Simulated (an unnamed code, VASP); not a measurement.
**Cu5Mo: VASP beside the unnamed code**

```xyz
12
Lattice="2.6072 0.0000 0.0000 0.0000 2.6072 0.0000 0.0000 0.0000 22.3136" Properties=species:S:1:pos:R:3 pbc="T T T"
Cu    1.3036    0.0000   15.5815
Cu    0.0000    1.3036   13.8134
Cu    1.3036    0.0000   12.0422
Cu    1.3036    0.0000   19.1356
Cu    0.0000    1.3036   17.3503
Cu    0.0000    1.3036    3.1781
Cu    1.3036    0.0000    4.9633
Cu    0.0000    1.3036    6.7321
Cu    1.3036    0.0000    8.5002
Cu    0.0000    1.3036   10.2714
Mo    0.0000    1.3036   21.1492
Mo    1.3036    0.0000    1.1644
```

Alike in both runs: functional PBE; k mesh 12 × 12 × 2; occupations gaussian, width 0.1 eV; no spin polarisation.

The unnamed code relaxed the structure, and its values are those at the end. VASP's run is a single point on that final structure, the one shown.

|  | VASP | unnamed code |
| --- | --- | --- |
| version | VASP 6.6.1 | unnamed code |
| potentials or method | VASP PAW PBE potentials, release 64 (Cu, Mo_sv) | scalar-relativistic, plane waves, PAW |
| plane-wave cutoff (eV) | 600 | 420 |
| valence electrons in the cell | 138 | 218 |

VASP gave:

| Property | Result |
| --- | --- |
| gap on the k mesh at the Fermi level (eV) | none |
| pressure (GPa) | 0.6 |
| rms of the force components (eV/Å) | 0.004 |

Which values does the unnamed code return?

gap on the k mesh at the Fermi level (eV): none; pressure (GPa): 0.0; rms of the force components (eV/Å): 0.000.

A gap of «none» marks a metal or a gap that the smearing closes. VASP's potentials hold 138 valence electrons a cell and the unnamed code's 218, so a difference there can come from the potentials and not from the codes.

How long it took:

|  | VASP | unnamed code |
| --- | --- | --- |
| wall time | not given | 114 s |
| run on | 1 core | 3 threads |
| processor | virtual AMD Turin | Intel Xeon Platinum 8488C (Sapphire Rapids) |
| launch command | `mpirun -np 1 vasp_std > vasp.out` | `dft run input.yaml --threads 3 --pin off --max-ram 7680MiB --backend cpu --events-out ev --progress --plain --runs-dir out` |

Each run was timed once on a shared host, so it is rough. The unnamed code's time covers its whole relaxation, of 5 steps. The unnamed code was a development build. These times show the scale of the cost.
